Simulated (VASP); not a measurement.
# InSe2 (Pmn2_1) in VASP: notebook, part 2 of 2

VASP 6.6.1. Earlier steps stand in the parts before.

## (3) Single point, PBEsol (atoms displaced along several vibrational modes)

Input file INCAR:

```
ALGO = Normal ; EDIFF = 1E-6
ENCUT = 500 ; GGA = PS
GGA_COMPAT = F ; ISIF = 2
ISMEAR = 0 ; LASPH = T
LCHARG = F ; LREAL = F
LWAVE = F ; NBANDS = 34
NELM = 120 ; PREC = Accurate
SIGMA = 0.15
```

Input file KPOINTS:

```
k-points
0
Gamma
  10 10 4
```

Input file POSCAR:

```
InSe2
1.0
    3.8326248902      0.0000000000      0.0000000000
    0.0000000000      3.8326248902      0.0000000000
    0.0000000000      0.0000000000      9.3391386540
In Se
2 4
Direct
    0.0414399438      0.5000000000      0.7051305665
    0.5414399438      0.0000000000      0.2948694335
    0.0336797860      0.5000000000      0.3669976376
    0.5336797860      0.0000000000      0.6330023624
   -0.0939304029      0.0000000000     -0.0038547452
    0.4060695971      0.5000000000      0.0038547452
```

Potentials or basis: VASP PAW PBE potentials, release 64 (In_d, Se).

Started as:

```console
cat potpaw_PBE.64/In_d/POTCAR potpaw_PBE.64/Se/POTCAR > POTCAR
mpirun -np 1 vasp_std > vasp.out
```

OUTCAR:

```text
EDIFF = 1E-6
   ENCUT = 500
   GGA = PS
   ISIF = 2
   ISMEAR = 0
   LASPH = T
   LREAL = F
   NELM = 120
   PREC = Accurate

 ion  position               nearest neighbor table
   1  0.041  0.500  0.705-   4 2.77   4 2.77   4 2.81   4 2.81   6 3.12   3 3.16   5 3.37   5 3.37

   2  0.541  0.000  0.295-   3 2.77   3 2.77   3 2.81   3 2.81   5 3.12   4 3.16   6 3.37   6 3.37

   3  0.034  0.500  0.367-   2 2.77   2 2.77   2 2.81   2 2.81   1 3.16
   4  0.534  0.000  0.633-   1 2.77   1 2.77   1 2.81   1 2.81   2 3.16
   5  0.906  0.000  0.996-   6 2.71   6 2.71   6 2.71   6 2.71   2 3.12   1 3.37   1 3.37
   6  0.406  0.500  0.004-   5 2.71   5 2.71   5 2.71   5 2.71   1 3.12   2 3.37   2 3.37

  LATTYP: Found a simple tetragonal cell.
 ALAT       =     3.8326248902
 C/A-ratio  =     2.4367473785

  Lattice vectors:

 A1 = (   3.8326248902,   0.0000000000,   0.0000000000)
 A2 = (   0.0000000000,   3.8326248902,   0.0000000000)
 A3 = (   0.0000000000,   0.0000000000,   9.3391386540)

Analysis of symmetry for initial positions (statically):
=====================================================================
 Subroutine PRICEL returns:
 Original cell was already a primitive cell.

 Routine SETGRP: Setting up the symmetry group for a
 simple tetragonal supercell.

 Subroutine GETGRP returns: Found  4 space group operations
 (whereof  2 operations were pure point group operations)
 out of a pool of 16 trial point group operations.

The static configuration has the point symmetry C_1h.
 The point group associated with its full space group is C_2v.

Analysis of symmetry for dynamics (positions and initial velocities):
=====================================================================
 Subroutine PRICEL returns:
 Original cell was already a primitive cell.
[... 134 lines left out ...]
   IALGO  =     38    algorithm
   IMIX   =      4    mixing-type and parameters
     AMIX     =   0.40;   BMIX     =  1.00
     AMIX_MAG =   1.60;   BMIX_MAG =  1.00
  volume/ion in A,a.u.               =      22.86       154.29
  Fermi-wavevector in a.u.,A,eV,Ry     =   1.169405  2.209855 18.606082  1.367508
  Thomas-Fermi vector in A             =   2.305878
   LORBIT       =      0    0 simple, 1 ext, 2 COOP (PROOUT), +10 PAW based schemes
   GGA     = PS    functional components
   LHFCALC =     F    Hartree Fock is set to
   AEXX    =    0.0000 exact exchange contribution
   IVDW    =     0    specifies the selected vdW correction
   LEPSILON=     F    determine dielectric tensor
   LRPA    =     F    only Hartree local field effects (RPA)
 non-spin polarized calculation
 Gauss-broadening in eV      SIGMA  =   0.15
  energy-cutoff  :      500.00
  volume of cell :      137.18
 maximum number of plane-waves:      3504
   NGX = 13   NGY = 13   NGZ = 35

 number of electron      49.9999996 magnetization

 Free energy of the ion-electron system (eV)
  ---------------------------------------------------
  ext. energy  EPLUGINS =         0.00000000
  ---------------------------------------------------
  free energy    TOTEN  =       -22.78393113 eV

  energy without entropy =      -22.76026066  energy(sigma->0) =      -22.77209590

 E-fermi :   5.6527     XC(G=0): -10.3314

 val. band max:        5.6451852706   @ k =  -0.2000   0.5000   0.0000
 cond. band min:       5.6561699737   @ k =   0.0000   0.1000   0.2500
 fundamental gap:      0.0109847031
 Fermi energy:         5.6526672908

 k-point     1 :       0.0000    0.0000    0.0000
  band No.  band energies     occupation
      1      -9.8948      2.00000
      2      -9.0836      2.00000
      3      -9.0170      2.00000
      4      -8.8244      2.00000
      5      -8.8200      2.00000
      6      -8.7684      2.00000
[... 877 lines left out ...]
     33      11.2632      0.00000
     34      11.7551      0.00000

 [... further k-points ...]

------------------------ aborting loop because EDIFF is reached ----------------------------------------

  FORCE on cell =-STRESS in cart. coord.  units (eV):
  Direction    XX          YY          ZZ          XY          YZ          ZX
  --------------------------------------------------------------------------------------
  -------------------------------------------------------------------------------------
  Total        0.0310103      0.6134632      0.2170670      0.0000000      0.0000000      0.0000000
  in kB        0.3621743      7.1647266      2.5351573      0.0000000      0.0000000      0.0000000
  external PRESSURE =       3.3540194 kB  Pullay stress =       0.0000000 kB

 VOLUME and BASIS-vectors are now :
 -----------------------------------------------------------------------------
  energy-cutoff  :      500.00
  volume of cell :      137.18
      direct lattice vectors                 reciprocal lattice vectors
     3.832624890  0.000000000  0.000000000     0.260917786  0.000000000  0.000000000
     0.000000000  3.832624890  0.000000000     0.000000000  0.260917786  0.000000000
     0.000000000  0.000000000  9.339138654     0.000000000  0.000000000  0.107076256

 POSITION                                       TOTAL-FORCE (eV/Angst)
 -----------------------------------------------------------------------------------
      0.15882      1.91631      6.58531         0.046261      0.000000      0.020700
      2.07514      0.00000      2.75383         0.046261      0.000000     -0.020700
      0.12908      1.91631      3.42744         0.048180      0.000000     -0.010490
      2.04539      0.00000      5.91170         0.048180      0.000000      0.010490
      3.47262      0.00000      9.30314        -0.094441      0.000000      0.230498
      1.55631      1.91631      0.03600        -0.094441      0.000000     -0.230498
 -----------------------------------------------------------------------------------
    total drift:                                0.000487      0.000000      0.000008

  FREE ENERGIE OF THE ION-ELECTRON SYSTEM (eV)
  ---------------------------------------------------
  free  energy   TOTEN  =       -22.7839311349 eV

  energy  without entropy=      -22.7602606611  energy(sigma->0) =      -22.77209590
```

OSZICAR:

```text
N       E                     dE             d eps       ncg     rms          rms(c)
DAV:   1     0.446268344982E+03    0.44627E+03   -0.21567E+04  7344   0.158E+03
DAV:   2     0.375352973230E+02   -0.40873E+03   -0.39071E+03  7504   0.392E+02
DAV:   3    -0.201337453497E+02   -0.57669E+02   -0.55074E+02  9400   0.150E+02
DAV:   4    -0.232224350252E+02   -0.30887E+01   -0.30445E+01  8854   0.331E+01
DAV:   5    -0.233240666853E+02   -0.10163E+00   -0.10145E+00  9986   0.650E+00    0.795E+00
DAV:   6    -0.228203317189E+02    0.50373E+00   -0.69176E-01 10236   0.148E+01    0.470E+00
DAV:   7    -0.227899035545E+02    0.30428E-01   -0.45754E-01 10742   0.612E+00    0.122E+00
DAV:   8    -0.227841194121E+02    0.57841E-02   -0.61550E-02 10794   0.271E+00    0.591E-01
DAV:   9    -0.227840046429E+02    0.11477E-03   -0.71056E-03  9602   0.481E-01    0.198E-01
DAV:  10    -0.227839292098E+02    0.75433E-04   -0.65164E-04 10546   0.370E-01    0.946E-02
DAV:  11    -0.227839336324E+02   -0.44226E-05   -0.11678E-04 10612   0.130E-01    0.190E-02
DAV:  12    -0.227839315723E+02    0.20601E-05   -0.12372E-05  8694   0.214E-02    0.111E-02
DAV:  13    -0.227839311349E+02    0.43745E-06   -0.13488E-06  4616   0.717E-03
   1 F= -.22783931E+02 E0= -.22772096E+02  d E =-.236705E-01
```

stdout:

```text
POSCAR found type information on POSCAR InSe
 POSCAR found :  2 types and       6 ions
 scaLAPACK will be used
 -----------------------------------------------------------------------------
|                                                                             |
|                                                                             |
|     You enforced a specific xc type in the INCAR file but a different       |
|     I HOPE YOU KNOW WHAT YOU ARE DOING!                                     |
|                                                                             |
 -----------------------------------------------------------------------------

 LDA part: xc-table for (Slater+PW92), standard interpolation
 POSCAR, INCAR and KPOINTS ok, starting setup
 FFT: planning ... GRIDC
 FFT: planning ... GRID_SOFT
 FFT: planning ... GRID
 WAVECAR not read
 entering main loop
```

Wall time 9.6 min (1 thread of Oxide Virtual Turin-like, shared host); peak memory 0.45 GiB.

Results:

```
Free energy            : -22.7839 eV
Pressure               : 0.3 GPa
Largest force          : 0.249 eV/Å
Band gap on the k mesh : zero (bands 25 and 26 overlap by 1.99 eV)
```

Forces in eV/Å, atoms in the order of the input:
```
In   0.046  0.000  0.021
In   0.046  0.000 -0.021
Se   0.048  0.000 -0.010
Se   0.048  0.000  0.010
Se  -0.094  0.000  0.230
Se  -0.094  0.000 -0.230
```

Levels at points of the mesh, in eV from the Fermi level:
| k point | band 22 | band 23 | band 24 | band 25 | band 26 | band 27 | band 28 | band 29 |
| --- | --- | --- | --- | --- | --- | --- | --- | --- |
| (0.00, 0.00, 0.00) | -2.00 | -1.85 | -1.81 | 0.21 | 0.72 | 2.95 | 2.99 | 3.26 |
| (0.50, 0.00, 0.00) | -2.03 | -1.40 | -1.40 | -1.01 | -1.01 | 1.96 | 1.96 | 3.05 |
| (0.00, 0.50, 0.00) | -1.98 | -1.35 | -1.35 | -1.00 | -1.00 | 1.89 | 1.89 | 3.03 |
| (0.50, 0.50, 0.00) | -3.83 | -1.63 | -1.63 | -1.05 | -1.05 | 2.68 | 2.68 | 3.86 |
| (0.00, 0.00, 0.50) | -1.75 | -1.72 | -0.93 | 0.10 | 0.77 | 1.96 | 2.95 | 3.00 |
| (0.50, 0.00, 0.50) | -1.68 | -1.02 | -1.02 | -0.99 | -0.99 | 1.27 | 1.27 | 3.58 |
| (0.00, 0.50, 0.50) | -1.70 | -1.04 | -1.04 | -0.88 | -0.88 | 1.19 | 1.19 | 3.55 |
| (0.50, 0.50, 0.50) | -3.62 | -2.35 | -2.35 | -1.05 | -1.05 | 3.48 | 3.48 | 4.73 |

Caveat: the cell differs from its parent crystal (atoms displaced along several vibrational modes); the PAW data sets were made with another functional, which shifts forces and pressure a little; spin-orbit coupling is left out, which moves the levels of the heavy elements.

## (4) Single point, PBEsol (atoms displaced along several vibrational modes)

Input file INCAR:

```
PREC = Accurate
ENCUT = 500
EDIFF = 1E-6
ISMEAR = 0
SIGMA = 0.15
LREAL = F
LASPH = T
NELM = 120
ALGO = Normal
ISIF = 2
LWAVE = F
LCHARG = F
GGA = PS
NBANDS = 34
GGA_COMPAT = F
```

Input file KPOINTS:

```
Automatic mesh
0
Gamma
  10 10 4
```

POSCAR: that of step 3 with these lines changed.

```diff
@@ -12,3 +12,3 @@
     0.5336797860      0.0000000000      0.6330023624
-   -0.0939304029      0.0000000000     -0.0038547452
-    0.4060695971      0.5000000000      0.0038547452
+   -0.0939304029      0.0000000000     -0.0192737261
+    0.4060695971      0.5000000000      0.0192737261
```

Started as:

```console
cat potpaw_PBE.64/In_d/POTCAR potpaw_PBE.64/Se/POTCAR > POTCAR
mpirun -np 1 vasp_std > vasp.out
```

It took 9 min on 1 thread of Oxide Virtual Turin-like, shared host; peak memory 0.45 GiB.

Results (log left out):

```
Free energy            : -22.7035 eV
Pressure               : 0.2 GPa
Largest force          : 0.382 eV/Å
Band gap on the k mesh : zero (bands 25 and 26 overlap by 2.00 eV)
```

Forces in eV/Å, atoms in the order of the input:
```
In   0.018  0.000 -0.015
In   0.018  0.000  0.015
Se  -0.055  0.000  0.057
Se  -0.055  0.000 -0.057
Se   0.037  0.000  0.380
Se   0.037  0.000 -0.380
```

Stress tensor (GPa, compression positive):
```
 0.44  0.00  0.00
 0.00 -0.39  0.00
 0.00  0.00  0.41
```

Levels at points of the mesh, in eV from the Fermi level:
| k point | band 23 | band 24 | band 25 | band 26 | band 27 | band 28 |
| --- | --- | --- | --- | --- | --- | --- |
| (0.00, 0.00, 0.00) | -1.90 | -1.84 | 0.04 | 0.69 | 2.53 | 2.73 |
| (0.50, 0.00, 0.00) | -1.23 | -1.23 | -1.03 | -1.03 | 2.11 | 2.11 |
| (0.00, 0.50, 0.00) | -1.02 | -1.02 | -0.86 | -0.86 | 1.68 | 1.68 |
| (0.50, 0.50, 0.00) | -1.64 | -1.64 | -1.09 | -1.09 | 2.15 | 2.15 |
| (0.00, 0.00, 0.50) | -1.74 | -0.89 | -0.19 | 0.76 | 2.05 | 2.52 |
| (0.50, 0.00, 0.50) | -1.04 | -1.04 | -1.01 | -1.01 | 1.44 | 1.44 |
| (0.00, 0.50, 0.50) | -1.03 | -1.03 | -0.54 | -0.54 | 1.00 | 1.00 |
| (0.50, 0.50, 0.50) | -2.39 | -2.39 | -1.13 | -1.13 | 2.99 | 2.99 |

Caveat: the cell differs from its parent crystal (atoms displaced along several vibrational modes); the PAW data sets were made with another functional, which shifts forces and pressure a little; spin-orbit coupling is left out, which moves the levels of the heavy elements.

## (5) Summary

| cell | gap on the mesh (eV) | pressure (GPa) | largest force (eV/Å) |
| --- | --- | --- | --- |
| as given, atomic positions A | none | 0.7 | 0.52 |
| as given, atomic positions B | none | 0.3 | 0.25 |
| as given, atomic positions C | none | 0.2 | 0.38 |

Alike in all rows: task single point; level PBEsol; potentials or basis VASP PAW PBE potentials, release 64 (In_d, Se); no spin polarisation; k mesh 10 × 10 × 4; cutoff (eV) 500; smearing gaussian 0.15 eV.

Caveats: the PAW data sets were made with another functional, which shifts forces and pressure a little; spin-orbit coupling is left out, which moves the levels of the heavy elements.

Total energies depend on the potentials used, so only differences within one code and one set of settings carry meaning.

The gap in the log of VASP goes by the Fermi energy; the results here count the filled bands.